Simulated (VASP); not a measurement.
# Be64HC32 (a cell with a defect) in VASP: relaxation of the atoms with PBEsol, part 2 of 2

VASP 6.6.1.

### Step 2. Relaxation of the atoms, PBEsol, collinear spin

INCAR

```
PREC = Accurate
ENCUT = 520
EDIFF = 1E-7
ISMEAR = -1
SIGMA = 0.05
LREAL = Auto
LASPH = True
NELM = 200
ALGO = Normal
ISIF = 2
LWAVE = False
LCHARG = False
ISPIN = 2
MAGMOM = 0 0 0 0.067 0 0 0 0 0 0 0 0 0 0 0 0.067 0 0 0 0 0 0 0.067 0 0 0 0 0 0 0 0 0.067 0 0 0.067 0 0 0 0 0 0 0 0 0.067 0 0 0 0 0 0 0.067 0 0 0 0 0 0 0 0 0 0 0 0.067 0 0 0 0 0 0 0.067 0 0.067 0 0 0 0.067 0 0 0 0.067 0 0 0 0 0 0 0 0 0 0 0 0 0 0 0.067 0.067 0.067
LORBIT = 11
GGA = PS
IBRION = 2
NSW = 100
EDIFFG = -0.03
ISYM = -1
GGA_COMPAT = False
NELMIN = 4
KPAR = 1
```

KPOINTS

```
explicit points
1
Reciprocal
  0.25000000   0.25000000   0.25000000 1
```

POSCAR

```
Be64HC32
1.0
    8.6212760000      0.0000000000      0.0000000000
    0.0000000000      8.6212760000      0.0000000000
    0.0000000000      0.0000000000      8.6212760000
Be C H
64 32 1
Direct
    0.3724140000      0.1249550000      0.1221610000
    0.3741860000      0.1250500000      0.6235220000
    0.3751440000      0.6234940000      0.1223470000
    0.3746030000      0.6251340000      0.6221450000
    0.8751110000      0.1267170000      0.1271430000
    0.8773140000      0.1230670000      0.6289950000
    0.8723900000      0.6239390000      0.1233020000
    0.8742230000      0.6236990000      0.6266940000
    0.1241570000      0.3753940000      0.1245220000
    0.1237000000      0.3759970000      0.6277090000
    0.1240770000      0.8744890000      0.1224970000
    0.1272890000      0.8735990000      0.6206860000
    0.6258780000      0.3753620000      0.1269800000
    0.6299240000      0.3714040000      0.6263270000
    0.6187840000      0.8721320000      0.1241850000
    0.6257580000      0.8725530000      0.6213750000
    0.1255480000      0.1207470000      0.3722880000
    0.1229570000      0.1276870000      0.8789180000
    0.1252490000      0.6252020000      0.3757460000
    0.1261840000      0.6244880000      0.8771660000
    0.6277880000      0.1249880000      0.3753950000
    0.6299290000      0.1236520000      0.8737990000
    0.6220100000      0.6271080000      0.3737750000
    0.6246890000      0.6233990000      0.8774310000
    0.1260720000      0.1202190000      0.1278320000
    0.1291370000      0.1228590000      0.6254250000
    0.1207410000      0.6248620000      0.1279640000
    0.1241160000      0.6259000000      0.6252370000
    0.6277620000      0.1250510000      0.1209310000
    0.6222340000      0.1239960000      0.6241550000
    0.6224980000      0.6238090000      0.1249230000
    0.6260900000      0.6253880000      0.6245490000
    0.3767250000      0.3738790000      0.3745890000
    0.3761000000      0.3772590000      0.8753400000
    0.3785670000      0.8737520000      0.3767270000
    0.3691850000      0.8743280000      0.8735190000
    0.8748360000      0.3749980000      0.3731430000
    0.8700500000      0.3749260000      0.8723620000
    0.8753030000      0.8783540000      0.3759310000
    0.8731850000      0.8769150000      0.8740040000
    0.3741480000      0.3731730000      0.1259140000
    0.3744570000      0.3750180000      0.6219950000
    0.3725240000      0.8790260000      0.1241500000
    0.3713790000      0.8725310000      0.6251150000
    0.8716780000      0.3726530000      0.1240620000
    0.8715380000      0.3805370000      0.6242140000
    0.8765070000      0.8764090000      0.1274980000
    0.8751250000      0.8748750000      0.6227890000
    0.3757270000      0.1227210000      0.3776660000
    0.3767640000      0.1247660000      0.8747150000
    0.3711510000      0.6247120000      0.3702960000
    0.3706850000      0.6255600000      0.8768840000
    0.8772010000      0.1181410000      0.3767870000
    0.8741210000      0.1297550000      0.8768760000
    0.8796520000      0.6267210000      0.3803470000
    0.8749770000      0.6278680000      0.8725380000
    0.1271060000      0.3752280000      0.3759730000
    0.1246140000      0.3736070000      0.8746420000
    0.1287430000      0.8761410000      0.3744880000
    0.1271020000      0.8739630000      0.8756720000
    0.6246530000      0.3767390000      0.3777910000
    0.6264930000      0.3755350000      0.8746830000
    0.6265470000      0.8797560000      0.3739430000
    0.6244730000      0.8751350000      0.8767900000
    0.9964300000      0.9956090000      0.9980760000
    0.9988140000      0.0011920000      0.5000270000
    0.9977350000      0.5002310000      0.9945680000
    0.0007400000      0.5044770000      0.5018810000
    0.5015040000      0.0024870000      0.9991770000
    0.4994310000      0.9966140000      0.4996260000
    0.4982410000      0.5053570000      0.0039980000
    0.4986880000      0.5020120000      0.5016790000
    0.2481820000      0.2500900000      0.0004860000
    0.2482570000      0.2528800000      0.4986770000
    0.2490850000      0.7520230000      0.9961200000
    0.2507070000      0.7488900000      0.4989740000
    0.7483750000      0.2521000000      0.0040540000
    0.7487960000      0.2470180000      0.4983750000
    0.7498440000      0.7513710000      0.9969260000
    0.7473230000      0.7460020000      0.4995100000
    0.2509100000      0.0037110000      0.2473240000
    0.2462890000      0.9989090000      0.7490110000
    0.2515200000      0.5007640000      0.2508540000
    0.2482110000      0.5001680000      0.7503940000
    0.7474110000      0.9987980000      0.2467750000
    0.7530520000      0.0032550000      0.7508280000
    0.7458400000      0.5029610000      0.2475220000
    0.7484630000      0.4943350000      0.7506180000
    0.0004650000      0.2498640000      0.2521590000
    0.0017550000      0.2494150000      0.7514240000
    0.9983690000      0.7494510000      0.2514790000
    0.0034680000      0.7502060000      0.7519680000
    0.4983620000      0.2451510000      0.2470000000
    0.4981660000      0.2511950000      0.7483630000
    0.5002270000      0.7490570000      0.2508120000
    0.4972000000      0.7544090000      0.7492600000
    0.4959260000      0.7488370000      0.4980760000
```

Potentials or basis: VASP PAW PBE potentials, release 64 (Be, C, H).

Launch:

```console
$ cat potpaw_PBE.64/Be/POTCAR potpaw_PBE.64/C/POTCAR potpaw_PBE.64/H/POTCAR > POTCAR
$ mpirun -np 8 vasp_std > vasp.out
```

OUTCAR:

```text
PREC = Accurate
   ENCUT = 520
   EDIFF = 1E-7
   ISMEAR = -1
   LREAL = Auto
   LASPH = True
   NELM = 200
   ISIF = 2
   ISPIN = 2
   LORBIT = 11
   GGA = PS
   IBRION = 2
   NSW = 100
   EDIFFG = -0.03
   ISYM = -1
   NELMIN = 4

 ion  position               nearest neighbor table
   1  0.372  0.125  0.122-  81 1.83  93 1.85  73 1.85  69 1.86  43 2.12  25 2.12  50 2.13  41 2.14
                            29 2.20  49 2.20
   2  0.374  0.125  0.624-  94 1.87  70 1.88  74 1.88  82 1.89  26 2.11  49 2.12  30 2.14  42 2.16
                            50 2.17  44 2.18
   3  0.375  0.623  0.122-  71 1.79  83 1.87  95 1.89  75 1.90  52 2.12  31 2.13  51 2.14  41 2.16
                            27 2.19  43 2.20
   4  0.375  0.625  0.622-  72 1.83  76 1.85  96 1.89  84 1.89  44 2.13  42 2.16  28 2.16  32 2.17
                            51 2.17  52 2.20
   5  0.875  0.127  0.127-  89 1.86  77 1.87  85 1.87  65 1.90  45 2.12  29 2.13  53 2.15  54 2.16
                            47 2.16  25 2.16
   6  0.877  0.123  0.629-  86 1.82  66 1.85  90 1.86  78 1.91  54 2.14  48 2.14  26 2.17  53 2.17
                            30 2.20  46 2.22
   7  0.872  0.624  0.123-  87 1.85  79 1.87  67 1.88  91 1.89  27 2.14  31 2.15  56 2.16  45 2.17
                            47 2.18  55 2.22
   8  0.874  0.624  0.627-  68 1.85  80 1.87  88 1.89  92 1.90  46 2.10  56 2.12  55 2.12  32 2.14
                            28 2.15  48 2.17
   9  0.124  0.375  0.125-  73 1.86  89 1.88  83 1.89  67 1.90  27 2.15  58 2.15  41 2.16  57 2.17
[... 171 lines left out ...]
  95  0.500  0.749  0.251-  23 1.83  15 1.83  35 1.85  51 1.86  31 1.86   3 1.89  63 1.89  43 1.91

  96  0.497  0.754  0.749-  44 1.83  36 1.85  16 1.87  64 1.87   4 1.89  32 1.90  52 1.91  24 1.92

  97  0.496  0.749  0.498-

IMPORTANT INFORMATION: All symmetrisations will be switched off!
NOSYMM: (Re-)initialisation of all symmetry stuff for point group C_1.

----------------------------------------------------------------------------------------

                                     Primitive cell

  volume of cell :     640.7884

  direct lattice vectors                    reciprocal lattice vectors
     8.621276000  0.000000000  0.000000000     0.115992111  0.000000000  0.000000000
     0.000000000  8.621276000  0.000000000     0.000000000  0.115992111  0.000000000
     0.000000000  0.000000000  8.621276000     0.000000000  0.000000000  0.115992111

  length of vectors
     8.621276000  8.621276000  8.621276000     0.115992111  0.115992111  0.115992111

  position of ions in fractional coordinates (direct lattice)
     0.372414000  0.124955000  0.122161000
     0.374186000  0.125050000  0.623522000
     0.375144000  0.623494000  0.122347000
     0.374603000  0.625134000  0.622145000
     0.875111000  0.126717000  0.127143000
     0.877314000  0.123067000  0.628995000
[... 89 lines left out ...]
     0.497200000  0.754409000  0.749260000
     0.495926000  0.748837000  0.498076000

  ion indices of the primitive-cell ions
   primitive index   ion index
                 1           1
                 2           2
                 3           3
[... 149 lines left out ...]
 conjugate gradient relaxation of ions
 spin polarized calculation
  energy-cutoff  :      520.00
  volume of cell :      640.79
 maximum number of plane-waves:     17254
 NGX is ok and might be reduce to    64

--------------------------------------- Ionic step        1  -------------------------------------------

 number of electron     257.0000006 magnetization       0.9992184

 Free energy of the ion-electron system (eV)
  ---------------------------------------------------
  ext. energy  EPLUGINS =         0.00000000
  ---------------------------------------------------
  free energy    TOTEN  =      -588.40266833 eV

  energy without entropy =     -588.40230959  energy(sigma->0) =     -588.40248896

------------------------ aborting loop because EDIFF is reached ----------------------------------------

[... 2 lines left out ...]
  --------------------------------------------------------------------------------------
  -------------------------------------------------------------------------------------
  Total        8.1845312      7.8237179      7.7411547     -2.9374124     -3.1812368     -2.7328013
  in kB       20.4639633     19.5618136     19.3553790     -7.3444767     -7.9541162     -6.8328831
  external PRESSURE =      19.7937186 kB  Pullay stress =       0.0000000 kB
[... 374 lines left out ...]
  FREE ENERGIE OF THE ION-ELECTRON SYSTEM (eV)
  ---------------------------------------------------
  free  energy   TOTEN  =      -589.2775266774 eV

  energy  without entropy=     -589.2770732053  energy(sigma->0) =     -589.27729994

[... ionic steps 4 to 7 ...]

--------------------------------------- Ionic step        8  -------------------------------------------

 number of electron     257.0000029 magnetization       0.9991119

------------------------ aborting loop because EDIFF is reached ----------------------------------------
[... 257 lines left out ...]
--------------------------------------- Ionic step       10  -------------------------------------------

 number of electron     257.0000029 magnetization       0.9991163

 Free energy of the ion-electron system (eV)
  ---------------------------------------------------
  ext. energy  EPLUGINS =         0.00000000
  ---------------------------------------------------
  free energy    TOTEN  =      -589.39908754 eV

  energy without entropy =     -589.39868555  energy(sigma->0) =     -589.39888654

 E-fermi :   7.9817     XC(G=0): -11.5835

 val. band max:        7.5943273952   @ k =   0.2500   0.2500   0.2500
 cond. band min:       8.3663813973   @ k =   0.2500   0.2500   0.2500
 fundamental gap:      0.7720540021
 Fermi energy:         7.9816675683

 spin component 1

 k-point     1 :       0.2500    0.2500    0.2500
  band No.  band energies     occupation
      1      -7.1203      1.00000
      2      -6.5438      1.00000
      3      -6.3938      1.00000
      4      -6.3936      1.00000
      5      -5.8660      1.00000
      6      -5.7623      1.00000
[... 132 lines left out ...]
    139      12.2536      0.00000
    140      12.2541      0.00000
 Fermi energy:         7.9816675683

 spin component 2

 k-point     1 :       0.2500    0.2500    0.2500
  band No.  band energies     occupation
      1      -7.0754      1.00000
      2      -6.4747      1.00000
      3      -6.3807      1.00000
      4      -6.3805      1.00000
      5      -5.8188      1.00000
      6      -5.7494      1.00000
[... 132 lines left out ...]
    139      12.2730      0.00000
    140      12.2753      0.00000
 [bands above 140 left out]

------------------------ aborting loop because EDIFF is reached ----------------------------------------

  FORCE on cell =-STRESS in cart. coord.  units (eV):
  Direction    XX          YY          ZZ          XY          YZ          ZX
  --------------------------------------------------------------------------------------
  -------------------------------------------------------------------------------------
  Total        6.2027478      6.1469290      6.1541063     -3.0873448     -3.1068486     -3.0702307
  in kB       15.5088665     15.3693017     15.3872471     -7.7193561     -7.7681218     -7.6765651
  external PRESSURE =      15.4218051 kB  Pullay stress =       0.0000000 kB
[... 112 lines left out ...]
  FREE ENERGIE OF THE ION-ELECTRON SYSTEM (eV)
  ---------------------------------------------------
  free  energy   TOTEN  =      -589.3990875352 eV

  energy  without entropy=     -589.3986855490  energy(sigma->0) =     -589.39888654

 reached required accuracy - stopping structural energy minimisation

 total charge

# of ion       s       p       d       tot
------------------------------------------
    1        0.432   0.865   0.000   1.296
    2        0.432   0.867   0.000   1.299
    3        0.433   0.867   0.000   1.299
    4        0.426   0.851   0.000   1.277
    5        0.432   0.864   0.000   1.296
    6        0.432   0.865   0.000   1.297
[... 89 lines left out ...]
   96        0.807   1.689   0.000   2.496
   97        0.483   0.027   0.000   0.510
--------------------------------------------------
tot         53.800 109.594   0.000 163.394

 magnetization (x)

# of ion       s       p       d       tot
------------------------------------------
    1        0.000   0.000   0.000   0.000
    2        0.000   0.002   0.000   0.002
    3        0.000   0.002   0.000   0.002
    4        0.002  -0.003   0.000  -0.000
    5        0.000   0.001   0.000   0.001
    6        0.000   0.001   0.000   0.001
[... 89 lines left out ...]
   96        0.006   0.025   0.000   0.031
   97        0.225   0.002   0.000   0.227
--------------------------------------------------
tot          0.319   0.237   0.000   0.555
```

Run time: 6.8 min. Hardware: 8 MPI ranks of Intel Xeon Platinum 8488C (Sapphire Rapids), shared host; peak memory 0.27 GiB.

Results:

- Free energy: -589.3991 eV
- Energy gained by relaxing: 10.3 meV/atom
- Ionic steps: 10
- Pressure after relaxing: 1.5 GPa
- Largest force after relaxing: 0.029 eV/Å
- Band gap on the k mesh: 0.77 eV
- Net moment: 1.00 μB per cell
- Site moments: Be +0.00, -0.00 (each value once); C -0.00, +0.00, +0.03, +0.01 (each value once); H +0.23 μB
- Valence electrons inside the program's atomic spheres: Be 1.30, 1.28 (each value once); C 2.50; H 0.51

Forces in eV/Å, atoms in the order of the input:
```
Be   0.003  0.001  0.006
Be  -0.022  0.006  0.012
Be   0.018  0.009  0.001
Be   0.002  0.008  0.001
Be   0.005 -0.002 -0.007
Be  -0.004  0.001 -0.010
Be   0.002 -0.002 -0.008
Be  -0.006 -0.002  0.005
Be   0.002  0.001 -0.005
Be  -0.005  0.002 -0.003
Be   0.014 -0.013  0.007
Be  -0.008 -0.007  0.001
Be  -0.006  0.004  0.000
Be  -0.007  0.001 -0.005
Be   0.003 -0.003  0.005
Be  -0.008  0.010  0.005
Be  -0.016  0.003 -0.010
Be  -0.009  0.000  0.004
Be   0.003  0.007 -0.002
Be   0.015  0.000 -0.001
Be  -0.015  0.000 -0.008
Be   0.008 -0.004  0.003
Be  -0.007  0.000 -0.001
Be   0.001  0.005 -0.003
Be  -0.008  0.002  0.001
Be   0.002 -0.003 -0.005
Be   0.010  0.010  0.002
Be   0.002  0.005 -0.006
Be   0.001 -0.008  0.005
Be  -0.014  0.000  0.005
Be   0.012  0.002 -0.004
Be  -0.012  0.009  0.000
Be   0.001  0.005 -0.001
Be   0.004 -0.007 -0.006
Be  -0.001  0.002  0.020
Be   0.009 -0.008  0.005
Be  -0.011  0.002 -0.011
Be  -0.001 -0.003 -0.008
Be  -0.012 -0.010  0.003
Be   0.005  0.002 -0.006
Be   0.005 -0.005  0.003
Be  -0.002  0.008 -0.003
Be   0.004  0.011  0.001
Be   0.000 -0.004 -0.001
Be   0.003  0.000  0.007
Be  -0.003 -0.005 -0.012
Be   0.001 -0.002  0.000
Be   0.004 -0.012 -0.004
Be  -0.011 -0.005  0.000
Be  -0.008 -0.002 -0.001
Be  -0.003  0.011  0.003
Be   0.008  0.009  0.011
Be  -0.015 -0.006 -0.002
Be  -0.005 -0.008 -0.011
Be   0.011  0.011  0.003
Be   0.015 -0.008 -0.016
Be   0.003  0.004 -0.003
Be   0.012 -0.004 -0.011
Be  -0.012  0.005 -0.003
Be   0.001  0.000 -0.002
Be  -0.011 -0.003 -0.001
Be   0.000 -0.010 -0.004
Be  -0.021 -0.008  0.007
Be   0.002 -0.005  0.009
C    0.005 -0.010 -0.001
C    0.011  0.012 -0.010
C    0.005  0.001 -0.002
C    0.001  0.006 -0.020
C   -0.003  0.003  0.007
C   -0.014 -0.002  0.005
C    0.012 -0.016  0.009
C   -0.003  0.010 -0.002
C    0.010 -0.005 -0.004
C   -0.016 -0.008 -0.004
C   -0.006 -0.005 -0.008
C    0.008  0.003  0.006
C    0.002 -0.002 -0.009
C    0.009 -0.009  0.026
C    0.017  0.001  0.005
C   -0.009  0.009  0.001
C   -0.001  0.005  0.007
C   -0.006 -0.009  0.005
C    0.005  0.007  0.005
C    0.004 -0.002  0.005
C   -0.003  0.003  0.003
C   -0.009 -0.005  0.002
C    0.008  0.023  0.002
C    0.003  0.007 -0.005
C    0.002  0.000  0.007
C   -0.010  0.004  0.000
C   -0.001 -0.006 -0.002
C    0.009 -0.004  0.016
C    0.005 -0.010 -0.008
C    0.012  0.010 -0.003
C    0.003 -0.005  0.004
C   -0.003 -0.009  0.003
H    0.023  0.012  0.010
```

Stress tensor (GPa, compression positive):
```
 1.55 -0.77 -0.77
-0.77  1.54 -0.78
-0.77 -0.78  1.54
```

Step by step:
```tsv
step	energy change (eV)	largest force (eV/Å)	pressure (GPa)
1	0.0000	1.3019	1.98
2	-0.8705	0.4702	1.62
3	-0.8749	0.3999	1.62
4	-0.9691	0.1459	1.57
5	-0.9702	0.1568	1.57
6	-0.9879	0.0654	1.55
7	-0.9890	0.0873	1.55
8	-0.9939	0.0435	1.55
9	-0.9940	0.0459	1.55
10	-0.9964	0.0295	1.54
```

Final structure:
```
CELL_PARAMETERS angstrom
8.62128 0.00000 0.00000
0.00000 8.62128 0.00000
0.00000 0.00000 8.62128
ATOMIC_POSITIONS crystal
Be 0.37447 0.12497 0.12446
Be 0.37476 0.12535 0.62462
Be 0.37375 0.62461 0.12386
Be 0.37400 0.62436 0.62501
Be 0.87449 0.12500 0.12484
Be 0.87484 0.12506 0.62484
Be 0.87423 0.62498 0.12477
Be 0.87509 0.62482 0.62488
Be 0.12437 0.37490 0.12495
Be 0.12455 0.37478 0.62484
Be 0.12409 0.87498 0.12453
Be 0.12393 0.87517 0.62491
Be 0.62434 0.37483 0.12469
Be 0.62481 0.37416 0.62505
Be 0.62451 0.87519 0.12386
Be 0.62510 0.87521 0.62498
Be 0.12477 0.12487 0.37492
Be 0.12454 0.12500 0.87478
Be 0.12360 0.62454 0.37456
Be 0.12388 0.62499 0.87486
Be 0.62498 0.12553 0.37454
Be 0.62434 0.12513 0.87475
Be 0.62483 0.62452 0.37434
Be 0.62425 0.62479 0.87531
Be 0.12473 0.12524 0.12496
Be 0.12484 0.12529 0.62504
Be 0.12416 0.62521 0.12484
Be 0.12399 0.62496 0.62522
Be 0.62464 0.12536 0.12478
Be 0.62528 0.12573 0.62506
Be 0.62442 0.62503 0.12435
Be 0.62516 0.62454 0.62531
Be 0.37433 0.37406 0.37453
Be 0.37430 0.37487 0.87489
Be 0.37424 0.87522 0.37392
Be 0.37408 0.87512 0.87511
Be 0.87476 0.37470 0.37500
Be 0.87441 0.37493 0.87497
Be 0.87533 0.87506 0.37455
Be 0.87441 0.87488 0.87490
Be 0.37468 0.37503 0.12480
Be 0.37468 0.37433 0.62520
Be 0.37438 0.87517 0.12412
Be 0.37438 0.87548 0.62512
Be 0.87468 0.37511 0.12501
Be 0.87496 0.37509 0.62520
Be 0.87466 0.87516 0.12486
Be 0.87539 0.87546 0.62520
Be 0.37488 0.12572 0.37461
Be 0.37487 0.12530 0.87494
Be 0.37407 0.62435 0.37425
Be 0.37410 0.62493 0.87532
Be 0.87521 0.12527 0.37517
Be 0.87478 0.12525 0.87517
Be 0.87510 0.62479 0.37479
Be 0.87434 0.62536 0.87527
Be 0.12463 0.37487 0.37523
Be 0.12443 0.37517 0.87529
Be 0.12429 0.87516 0.37481
Be 0.12444 0.87515 0.87502
Be 0.62504 0.37454 0.37490
Be 0.62454 0.37517 0.87517
Be 0.62546 0.87561 0.37431
Be 0.62472 0.87545 0.87537
C 0.99957 0.00015 0.99989
C 0.99974 0.00024 0.49996
C 0.99939 0.50003 0.99997
C 0.99962 0.49963 0.50004
C 0.49958 0.00034 0.99971
C 0.49987 0.00306 0.49962
C 0.49933 0.49983 0.99976
C 0.49964 0.49667 0.49989
C 0.24953 0.25007 0.99990
C 0.24959 0.24999 0.49991
C 0.24905 0.75006 0.99978
C 0.24628 0.74992 0.49976
C 0.74962 0.25008 0.99995
C 0.75004 0.25003 0.49985
C 0.74966 0.75006 0.99984
C 0.75269 0.74990 0.49976
C 0.24962 0.00009 0.24971
C 0.24962 0.00014 0.74983
C 0.24934 0.49981 0.24972
C 0.24941 0.49996 0.74999
C 0.74980 0.00010 0.24972
C 0.74984 0.00014 0.74994
C 0.74964 0.49982 0.24983
C 0.74965 0.49987 0.75003
C 0.99974 0.24999 0.24994
C 0.99978 0.25001 0.75000
C 0.99951 0.75002 0.24957
C 0.99946 0.75008 0.75012
C 0.49965 0.25007 0.24954
C 0.49966 0.24996 0.75016
C 0.49949 0.75003 0.24651
C 0.49949 0.75003 0.75277
H 0.49781 0.74916 0.49894
```

Levels at points of the mesh, in eV from the valence-band top:
Spin up:
```
           k point  band 125  band 126  band 127  band 128  band 129  band 130  band 131  band 132  band 133  band 134
(0.25, 0.25, 0.25)     -0.95     -0.94     -0.22     -0.22      0.00      2.34      2.34      2.80      3.63      3.63
```
Spin down:
```csv
k point,band 124,band 125,band 126,band 127,band 128,band 129,band 130,band 131,band 132,band 133
"(0.25, 0.25, 0.25)",-0.93,-0.93,-0.93,-0.21,-0.21,0.77,2.35,2.35,2.91,3.65
```

Caveat: the PAW data sets were made with another functional, which shifts forces and pressure a little.
